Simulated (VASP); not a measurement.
The system is SnGe2N2.

```
CELL_PARAMETERS angstrom
3.45000 0.00000 0.00000
-1.72500 2.98779 0.00000
0.00000 0.00000 8.05000
ATOMIC_POSITIONS crystal
Sn 0.00000 0.00000 0.00000
Ge 0.66667 0.33333 0.37000
Ge 0.33333 0.66667 0.63000
N 0.33333 0.66667 0.23500
N 0.66667 0.33333 0.76500
```

| Property | Result |
| --- | --- |
| Program | VASP 6.6.1 |
| Task | relaxation of cell and atoms |
| Functional | PBE |
| Potentials or basis | VASP PAW PBE potentials, release 64 (Sn_d, Ge_d, N) |
| Cutoff | 600 eV |
| k mesh | 4 × 4 × 2 |
| Occupations | gaussian, width 0.15 eV |
| Spin | no spin polarisation |

At the start: pressure -8.5 GPa; volume 16.60 Å³/atom.

Question: Where does the relaxation end?

Answer: Over 17 steps the energy falls by 248.5 meV/atom and the volume is 15.42 Å³/atom (-7.1 %); space group P-3m1 (No. 164, to 0.1 Å) before and after.

The path:
| step | energy change (eV) | largest force (eV/Å) | pressure (GPa) | volume (Å³) |
| --- | --- | --- | --- | --- |
| 1 | 0.0000 | 1.8604 | -8.50 | 82.98 |
| 2 | -0.5329 | 0.5099 | 3.95 | 72.82 |
| 3 | -0.5332 | 0.5419 | 3.65 | 72.99 |
| 4 | -0.7653 | 0.2028 | 3.08 | 73.38 |
| 5 | -0.9301 | 0.7597 | 3.39 | 73.63 |
| 6 | -0.6778 | 0.2764 | 10.13 | 73.26 |
| 7 | -0.9445 | 0.7423 | 5.20 | 73.64 |
| 8 | -1.0204 | 0.8251 | -3.40 | 81.37 |
| 9 | -1.0427 | 0.7828 | -1.01 | 78.71 |
| 10 | -1.0983 | 0.4384 | -0.15 | 79.30 |
| 11 | -1.0991 | 0.5261 | -0.02 | 79.38 |
| 12 | -1.1389 | 0.4368 | -0.37 | 79.65 |
| 13 | -1.1762 | 0.3220 | -0.53 | 80.14 |
| 14 | -1.2200 | 0.2305 | -0.82 | 79.19 |
| 15 | -1.2375 | 0.0956 | -0.95 | 78.16 |
| 16 | -1.2258 | 0.1142 | 2.18 | 75.22 |
| 17 | -1.2425 | 0.0642 | 0.09 | 77.09 |

Final structure:
```xyz
5
Lattice="3.1047 0.0000 0.0000 -1.5523 2.6887 0.0000 0.0000 0.0000 9.2355" Properties=species:S:1:pos:R:3 pbc="T T T"
Sn    0.0000    0.0000    0.0000
Ge    1.5523    0.8962    3.2565
Ge    0.0000    1.7925    5.9790
N     0.0000    1.7925    2.3857
N     1.5523    0.8962    6.8499
```

Caveat: the k points lie up to 0.58 Å⁻¹ apart in the final cell, too coarse for converged energies and pressures of a metal; the relaxation stopped at a loose force limit of 0.08 eV/Å, so its end isn't a converged minimum.

Run time: the PBE cell relaxation behind this (5 atoms in its input) took 7.9 min of wall time on one MPI rank of Intel Xeon 8481C. Command: `mpirun -np 1 vasp_std > vasp.out`. The host was shared with other jobs, which can slow a run.
